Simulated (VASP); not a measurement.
Input of a VASP 6.6.1 run:

INCAR

```
PREC = Accurate ; ENCUT = 500
EDIFF = 1E-6 ; ISMEAR = -1
SIGMA = 0.1 ; LREAL = F
LASPH = T ; NELM = 120
ALGO = Normal ; ISIF = 2
LWAVE = F ; LCHARG = F
NBANDS = 14 ; GGA_COMPAT = F
```

Contents of KPOINTS:

```
regular mesh
0
Gamma
  8 8 8
```

The input POSCAR:

```
Bi
1.0
    0.0000000000      2.9950000000      2.9950000000
    2.9950000000      0.0000000000      2.9950000000
    2.9950000000      2.9950000000      0.0000000000
Bi
1
Direct
    0.0000000000      0.0000000000      0.0000000000
```

Potentials or basis: VASP PAW LDA potentials, release 64 (Bi_d).

Run with:

```sh
$ cat potpaw_LDA.64/Bi_d/POTCAR > POTCAR
$ mpirun -np 1 vasp_std > vasp.out
```

**Question.** Predict the pressure.

**Answer.** -9.2 GPa.

Timing: the LDA single point behind this took 5.7 s of wall time on one MPI rank of Intel Xeon 6975P-C (Granite Rapids). The host was shared with other jobs.
